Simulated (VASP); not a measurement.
# W9Se19 in VASP: a series of runs, part 2 of 2

VASP 6.6.1.

## (3) Single point, PBE

File INCAR:

```
  PREC = Accurate
  ENCUT = 400
  EDIFF = 1E-6
  ISMEAR = 0
  SIGMA = 0.05
  LREAL = F
  LASPH = T
  NELM = 120
  ALGO = Normal
  ISIF = 2
  LWAVE = F
  LCHARG = F
  GGA = PE
  NBANDS = 140
  GGA_COMPAT = F
  NELMDL = -8
```

File KPOINTS:

```
regular mesh
0
Gamma
  1 1 1
```

File POSCAR:

```
W9Se19
1.0
    9.9600000000      0.0000000000      0.0000000000
   -4.9800000000      8.6256130000      0.0000000000
    0.0000000000      0.0000000000     16.1500000000
W Se
9 19
Direct
    0.0025820521     -0.0063441288      0.1577847059
    0.0018543327      0.3259536453      0.1576688545
    0.0027489529      0.6592541307      0.1582623529
    0.3357152379     -0.0060120944      0.1567548607
    0.3350296130      0.3269200693      0.1570249536
    0.3339224929      0.6591176766      0.1582669350
    0.6685353232     -0.0064474258      0.1577902167
    0.6690695712      0.3268218734      0.1569485449
    0.6674646092      0.6575356441      0.1581120124
    0.2249216828      0.1048690684      0.2605143034
    0.2241591686      0.1049767709      0.0540259443
    0.2197749509      0.4391762070      0.2636008669
    0.2234969700      0.4380495624      0.0544008669
    0.2242218905      0.7708341425      0.2615556656
    0.2237918743      0.7700825437      0.0545008669
    0.5573726163      0.1048245499      0.2605102167
    0.5582603202      0.1048433311      0.0540419814
    0.5566286073      0.4358869335      0.2609300929
    0.5568474558      0.4363878834      0.0541452632
    0.5573630864      0.7706472572      0.2612967183
    0.5570340801      0.7699639434      0.0553406192
    0.8906311334      0.1037556403      0.2613415480
    0.8903800688      0.1032683706      0.0546286687
    0.8960036159      0.4386658664      0.2630076780
    0.8921940243      0.4380932694      0.0544691022
    0.8907511446      0.7707155422      0.2613134365
    0.8904479794      0.7699780874      0.0553766563
    0.0961563657      0.5139444582      0.4017104025
```

Potentials or basis: VASP PAW PBE potentials, release 64 (W_sv, Se).

On the command line:

```console
> cat potpaw_PBE.64/W_sv/POTCAR potpaw_PBE.64/Se/POTCAR > POTCAR
> mpirun -np 1 vasp_gam > vasp.out
```

OUTCAR:

```text
PREC = Accurate
   ENCUT = 400
   EDIFF = 1E-6
   ISMEAR = 0
   LREAL = F
   LASPH = T
   NELM = 120
   ISIF = 2
   GGA = PE
   NELMDL = -8

 ion  position               nearest neighbor table
   1  0.003  0.994  0.158-  10 2.54  23 2.54  27 2.54  11 2.54  22 2.54  26 2.55   2 3.31   5 3.32
                             4 3.32   7 3.33   3 3.33   9 3.34
   2  0.002  0.326  0.158-  13 2.54  25 2.54  24 2.54  23 2.54  12 2.54  22 2.54   6 3.31   1 3.31
                             5 3.31   3 3.32   7 3.32   8 3.32
   3  0.003  0.659  0.158-  14 2.54  15 2.54  25 2.54  27 2.54  24 2.55  26 2.55   6 3.30   2 3.32
                             8 3.32   4 3.33   9 3.33   1 3.33
   4  0.336  0.994  0.157-  17 2.54  11 2.54  15 2.54  16 2.54  10 2.54  14 2.56   1 3.32   7 3.32
                             8 3.32   5 3.32   3 3.33   6 3.33
   5  0.335  0.327  0.157-  19 2.53  11 2.54  13 2.54  10 2.54  18 2.54  12 2.61   9 3.30   2 3.31
                             6 3.31   1 3.32   4 3.32   8 3.33
   6  0.334  0.659  0.158-  14 2.54  15 2.54  13 2.54  21 2.54  20 2.55  12 2.55   3 3.30   2 3.31
                             5 3.31   4 3.33   9 3.33   7 3.33
   7  0.669  0.994  0.158-  16 2.54  23 2.54  21 2.54  17 2.54  22 2.54  20 2.55   2 3.32   8 3.32
                             4 3.32   1 3.33   6 3.33   9 3.34
   8  0.669  0.327  0.157-  19 2.53  17 2.54  25 2.54  16 2.54  18 2.54  24 2.60   9 3.30   7 3.32
                             3 3.32   4 3.32   2 3.32   5 3.33
   9  0.667  0.658  0.158-  18 2.53  21 2.54  27 2.54  19 2.54  20 2.55  26 2.55   8 3.30   5 3.30
[... 4 lines left out ...]
  13  0.223  0.438  0.054-   5 2.54   2 2.54   6 2.54
  14  0.224  0.771  0.262-   6 2.54   3 2.54   4 2.56
  15  0.224  0.770  0.055-   3 2.54   6 2.54   4 2.54
[... 10 lines left out ...]
  26  0.891  0.771  0.261-   3 2.55   9 2.55   1 2.55
  27  0.890  0.770  0.055-   9 2.54   1 2.54   3 2.54
  28  0.096  0.514  0.402-

  LATTYP: Found a hexagonal cell.
 ALAT       =     9.9600000000
 C/A-ratio  =     1.6214859438

  Lattice vectors:

 A1 = (   9.9600000000,   0.0000000000,   0.0000000000)
 A2 = (  -4.9800000000,   8.6256130000,   0.0000000000)
 A3 = (   0.0000000000,   0.0000000000,  16.1500000000)

Analysis of symmetry for initial positions (statically):
=====================================================================
 Subroutine PRICEL returns:
 Original cell was already a primitive cell.

 Routine SETGRP: Setting up the symmetry group for a
 hexagonal supercell.
[... 179 lines left out ...]
 Gauss-broadening in eV      SIGMA  =   0.05
  energy-cutoff  :      400.00
  volume of cell :     1387.46
 maximum number of plane-waves:     12603
 NGX is ok and might be reduce to    70
   NGX = 33   NGY = 33   NGZ = 53

 number of electron     239.9999983 magnetization

 Free energy of the ion-electron system (eV)
  ---------------------------------------------------
  ext. energy  EPLUGINS =         0.00000000
  ---------------------------------------------------
  free energy    TOTEN  =      -195.45427160 eV

  energy without entropy =     -195.42644010  energy(sigma->0) =     -195.44035585

 E-fermi :  -0.2980     XC(G=0):  -5.1555

 val. band max:       -0.3400595587   @ k =   0.0000   0.0000   0.0000
 cond. band min:      -0.2559978668   @ k =   0.0000   0.0000   0.0000
 fundamental gap:      0.0840616919
 Fermi energy:        -0.2980287127

 k-point     1 :       0.0000    0.0000    0.0000
  band No.  band energies     occupation
      1     -74.8274      2.00000
      2     -74.8162      2.00000
      3     -74.8141      2.00000
      4     -74.7712      2.00000
      5     -74.7631      2.00000
      6     -74.7274      2.00000
[... 124 lines left out ...]
    131       1.5025      0.00000
    132       1.5205      0.00000
 [bands above 132 left out]

------------------------ aborting loop because EDIFF is reached ----------------------------------------

  FORCE on cell =-STRESS in cart. coord.  units (eV):
  Direction    XX          YY          ZZ          XY          YZ          ZX
  --------------------------------------------------------------------------------------
  -------------------------------------------------------------------------------------
  Total        3.8131117      3.7982424      1.2410510     -0.0011774     -0.0946605      0.1758174
  in kB        4.4031986      4.3860282      1.4331062     -0.0013596     -0.1093094      0.2030256
  external PRESSURE =       3.4074443 kB  Pullay stress =       0.0000000 kB

 VOLUME and BASIS-vectors are now :
 -----------------------------------------------------------------------------
  energy-cutoff  :      400.00
  volume of cell :     1387.46
      direct lattice vectors                 reciprocal lattice vectors
     9.960000000  0.000000000  0.000000000     0.100401606  0.057966895  0.000000000
    -4.980000000  8.625613000  0.000000000     0.000000000  0.115933789  0.000000000
     0.000000000  0.000000000 16.150000000     0.000000000  0.000000000  0.061919505

 POSITION                                       TOTAL-FORCE (eV/Angst)
 -----------------------------------------------------------------------------------
     -4.92269      8.57089      2.54822         0.007469     -0.003037      0.026704
     -1.60478      2.81155      2.54635        -0.008959     -0.003263     -0.005183
     -3.25571      5.68647      2.55594        -0.002527     -0.016375      0.014036
     -1.60634      8.57376      2.53159        -0.000216      0.010324      0.009428
      1.70883      2.81989      2.53595        -0.009956     -0.001693     -0.005141
      0.04346      5.68529      2.55601        -0.002685     -0.009181      0.021196
[... 20 lines left out ...]
      5.03437      6.64153      0.89433        -0.003937      0.001953     -0.058599
     -1.60173      4.43309      6.48762         0.036475     -0.019610      0.046123
 -----------------------------------------------------------------------------------
    total drift:                               -0.000124     -0.000016     -0.000167

  FREE ENERGIE OF THE ION-ELECTRON SYSTEM (eV)
  ---------------------------------------------------
  free  energy   TOTEN  =      -195.4542716016 eV

  energy  without entropy=     -195.4264401025  energy(sigma->0) =     -195.44035585
```

OSZICAR:

```text
N       E                     dE             d eps       ncg     rms          rms(c)
DAV:   1     0.246732106020E+04    0.24673E+04   -0.12025E+05   328   0.126E+03
DAV:   2     0.276196892005E+02   -0.24397E+04   -0.23845E+04   332   0.352E+02
DAV:   3    -0.194052018268E+03   -0.22167E+03   -0.21689E+03   336   0.989E+01
[... 27 lines left out ...]
DAV:  31    -0.195454254949E+03   -0.25521E-04   -0.86351E-07   216   0.214E-03    0.146E-03
DAV:  32    -0.195454266447E+03   -0.11497E-04   -0.50023E-07   192   0.109E-03    0.953E-04
DAV:  33    -0.195454269893E+03   -0.34460E-05   -0.17596E-07   192   0.717E-04    0.442E-04
DAV:  34    -0.195454271348E+03   -0.14555E-05   -0.13452E-07   184   0.521E-04    0.782E-04
DAV:  35    -0.195454271602E+03   -0.25348E-06   -0.35264E-08   176   0.396E-04
   1 F= -.19545427E+03 E0= -.19544036E+03  d E =-.278315E-01
```

It took 6.5 min on 1 thread of Intel Xeon 6975P-C (Granite Rapids), shared host; peak memory 0.98 GiB.

Results:

| Item | Value |
| --- | --- |
| Free energy | -195.4543 eV |
| Largest force | 0.063 eV/Å |

Forces in eV/Å, atoms in the order of the input:
```
W    0.007 -0.003  0.027
W   -0.009 -0.003 -0.005
W   -0.003 -0.016  0.014
W    0.000  0.010  0.009
W   -0.010 -0.002 -0.005
W   -0.003 -0.009  0.021
W   -0.008  0.001  0.025
W    0.008 -0.002 -0.015
W    0.002 -0.001  0.023
Se  -0.001 -0.003  0.039
Se  -0.003  0.008 -0.042
Se  -0.002 -0.001  0.022
Se   0.000  0.006 -0.051
Se  -0.006  0.001  0.034
Se   0.001  0.003 -0.054
Se   0.003 -0.002  0.034
Se   0.000  0.003 -0.050
Se   0.000  0.005  0.041
Se  -0.007  0.002 -0.038
Se   0.001  0.004  0.042
Se   0.002  0.000 -0.054
Se  -0.001  0.006  0.028
Se   0.001  0.003 -0.052
Se   0.002  0.007  0.044
Se  -0.010  0.001 -0.062
Se   0.004  0.000  0.038
Se  -0.004  0.002 -0.059
Se   0.036 -0.020  0.046
```

Levels at points of the mesh, in eV from the Fermi level:
```csv
k point,band 118,band 119,band 120,band 121,band 122,band 123
"(0.00, 0.00, 0.00)",-0.46,-0.22,-0.04,0.04,1.06,1.06
```

Caveat: the k points lie up to 0.73 Å⁻¹ apart; spin-orbit coupling is left out, which moves the levels of the heavy elements.

## (4) Single point, PBE

File INCAR:

```
ALGO = Normal
EDIFF = 1E-6
ENCUT = 400
GGA = PE
GGA_COMPAT = False
ISIF = 2
ISMEAR = 0
LASPH = True
LCHARG = False
LREAL = False
LWAVE = False
NBANDS = 140
NELM = 120
NELMDL = -8
PREC = Accurate
SIGMA = 0.05
```

File KPOINTS:

```
k-points
0
Gamma
  1 1 1
```

File POSCAR:

```
W9Se19
1.0
    9.9600000000      0.0000000000      0.0000000000
   -4.9800000000      8.6256130000      0.0000000000
    0.0000000000      0.0000000000     16.1500000000
W Se
9 19
Direct
    0.0037870118     -0.0046805949      0.1583790712
   -0.0032167333      0.3249699471      0.1574655728
    0.0039191572      0.6598292782      0.1581056966
    0.3348590584     -0.0058997546      0.1574324458
    0.3368437840      0.3264893753      0.1606023529
    0.3379502989      0.6663576258      0.1579460681
    0.6704751823     -0.0069285510      0.1575709598
    0.6696153018      0.3288924509      0.1573409907
    0.6681251824      0.6595610074      0.1585137461
    0.2250923648      0.1039068180      0.2622941796
    0.2256406308      0.1075597758      0.0550074923
    0.2186834269      0.4431839221      0.2601221053
    0.2249201651      0.4387240652      0.0578333127
    0.2266497823      0.7742144239      0.2614772136
    0.2247375438      0.7726250876      0.0538955418
    0.5587260226      0.1051699166      0.2603051393
    0.5587301239      0.1051082398      0.0545318885
    0.5596324641      0.4383058920      0.2623666873
    0.5560196787      0.4378684738      0.0550275542
    0.5588840200      0.7724525782      0.2616040248
    0.5595078530      0.7716572724      0.0542993808
    0.8910318332      0.1046556343      0.2615287307
    0.8914638779      0.1034478361      0.0539860062
    0.8896993836      0.4367973615      0.2612268111
    0.8911055538      0.4391024731      0.0537658204
    0.8921467296      0.7714012906      0.2612227864
    0.8917972007      0.7714847629      0.0555189474
    0.1638658716      0.4795064420      0.3959538080
```

On the command line:

```console
> cat potpaw_PBE.64/W_sv/POTCAR potpaw_PBE.64/Se/POTCAR > POTCAR
> mpirun -np 1 vasp_gam > vasp.out
```

Wall time 6.1 min (1 thread of Intel Xeon 6975P-C (Granite Rapids), shared host); peak memory 0.95 GiB.

It converged, with:

```yaml
Free_energy: -196.2239 eV
Largest_force: 0.609 eV/Å
```

Forces on the atoms (eV/Å):
```
W   -0.017 -0.003  0.016
W   -0.068 -0.009 -0.002
W   -0.022  0.003  0.002
W   -0.024  0.007  0.013
W    0.002 -0.017  0.054
W   -0.022  0.062  0.002
W   -0.011  0.000  0.015
W   -0.028  0.010  0.003
W   -0.013  0.016  0.011
Se  -0.013 -0.002  0.073
Se  -0.019  0.030 -0.026
Se  -0.055  0.023 -0.006
Se  -0.012  0.005 -0.018
Se  -0.015  0.017  0.036
Se  -0.014  0.017 -0.054
Se  -0.003  0.000  0.030
Se  -0.017 -0.004 -0.041
Se  -0.006  0.013  0.065
Se  -0.048  0.011 -0.027
Se  -0.015  0.012  0.053
Se  -0.003 -0.001 -0.063
Se  -0.021  0.010  0.038
Se  -0.002 -0.004 -0.061
Se  -0.062 -0.013  0.011
Se  -0.039  0.005 -0.070
Se  -0.003  0.002  0.035
Se  -0.019  0.014 -0.035
Se   0.570 -0.206 -0.053
```

Levels at points of the mesh, in eV from the Fermi level:
```tsv
k point	band 118	band 119	band 120	band 121	band 122	band 123
(0.00, 0.00, 0.00)	-0.65	-0.42	-0.26	0.77	1.04	1.06
```

Caveat: the k points lie up to 0.73 Å⁻¹ apart; spin-orbit coupling is left out, which moves the levels of the heavy elements.

## (5) Single point, PBE

File INCAR:

```
PREC = Accurate ; ENCUT = 400
EDIFF = 1E-6 ; ISMEAR = 0
SIGMA = 0.05 ; LREAL = False
LASPH = True ; NELM = 120
ALGO = Normal ; ISIF = 2
LWAVE = False ; LCHARG = True
GGA = PE ; LELF = True
LVHAR = True ; NBANDS = 140
GGA_COMPAT = False ; NELMDL = -8
```

File KPOINTS:

```
Automatic mesh
0
Gamma
  1 1 1
```

File POSCAR:

```
W9Se19
1.0
    9.9600000000      0.0000000000      0.0000000000
   -4.9800000000      8.6256130000      0.0000000000
    0.0000000000      0.0000000000     16.1500000000
W Se
9 19
Direct
   -0.0000827271     -0.0070248920      0.1575427864
    0.0057758094      0.3250624622      0.1571632198
    0.0057957566      0.6664591838      0.1581095356
    0.3366679909     -0.0057521709      0.1576014241
    0.3367165118      0.3287396502      0.1571811146
    0.3333495960      0.6597710795      0.1580145511
    0.6686776981     -0.0048046440      0.1584207430
    0.6671960654      0.3264140183      0.1607723839
    0.6687030892      0.6596103952      0.1586528793
    0.2236381805      0.1052472445      0.2602660681
    0.2236864146      0.1048581707      0.0544838390
    0.2245652096      0.4366334312      0.2609013622
    0.2256898648      0.4391253120      0.0534697833
    0.2250020203      0.7741054462      0.2615263777
    0.2251765080      0.7727833373      0.0540336223
    0.5562846546      0.1040255342      0.2624944892
    0.5592957175      0.1077293869      0.0551533746
    0.5559629726      0.4381857846      0.2624319505
    0.5596334172      0.4379491637      0.0551472446
    0.5563355311      0.7713180501      0.2612637152
    0.5571137532      0.7715100364      0.0555362848
    0.8911046166      0.1049058194      0.2612945511
    0.8890481632      0.1032027521      0.0538469969
    0.9024758413      0.4433157388      0.2602391331
    0.8912319255      0.4389168631      0.0578056347
    0.8908399097      0.7725382532      0.2617382043
    0.8892264493      0.7713930593      0.0543672446
   -0.0050845776      0.4795447002      0.3958657585
```

On the command line:

```console
> cat potpaw_PBE.64/W_sv/POTCAR potpaw_PBE.64/Se/POTCAR > POTCAR
> mpirun -np 1 vasp_gam > vasp.out
```

It took 5.3 min on 1 thread of Intel Xeon 6975P-C (Granite Rapids), shared host; peak memory 0.95 GiB.

Results (log left out):

* Free energy: -196.2143 eV
* Largest force: 0.619 eV/Å

Forces in eV/Å, atoms in the order of the input:
```
W    0.001 -0.001 -0.002
W    0.055 -0.007  0.012
W    0.016  0.047 -0.018
W    0.027 -0.002 -0.002
W    0.028  0.016  0.005
W    0.008  0.002 -0.005
W    0.023  0.016  0.011
W    0.008  0.011  0.048
W    0.025  0.010  0.004
Se   0.011 -0.001  0.042
Se   0.018 -0.002 -0.039
Se   0.060 -0.013  0.032
Se   0.033  0.006 -0.055
Se   0.017  0.028  0.037
Se   0.021  0.017 -0.059
Se   0.014 -0.016  0.068
Se   0.020  0.020 -0.033
Se   0.005  0.013  0.058
Se   0.041  0.006 -0.033
Se   0.011  0.007  0.044
Se   0.018  0.011 -0.041
Se   0.022  0.003  0.054
Se   0.012 -0.001 -0.045
Se   0.045  0.009 -0.018
Se   0.011  0.007 -0.005
Se   0.019  0.013  0.048
Se   0.012  0.009 -0.056
Se  -0.581 -0.207 -0.049
```

Levels at points of the mesh, in eV from the Fermi level:
| k point | band 118 | band 119 | band 120 | band 121 | band 122 | band 123 |
| --- | --- | --- | --- | --- | --- | --- |
| (0.00, 0.00, 0.00) | -0.65 | -0.42 | -0.26 | 0.76 | 1.04 | 1.06 |

Caveat: the k points lie up to 0.73 Å⁻¹ apart; spin-orbit coupling is left out, which moves the levels of the heavy elements.

## (6) Overview

```csv
cell,largest force (eV/Å)
"as given, atomic positions A",0.62
"as given, atomic positions B",0.06
"as given, atomic positions C",0.61
```

Alike in all rows: task single point; level PBE; potentials or basis VASP PAW PBE potentials, release 64 (W_sv, Se); no spin polarisation; k mesh 1 × 1 × 1; cutoff (eV) 400; smearing gaussian 0.05 eV.

Caveats: all runs use coarse meshes; spin-orbit coupling is left out, which moves the levels of the heavy elements.

Total energies depend on the potentials used, so only differences within one code and one set of settings carry meaning.
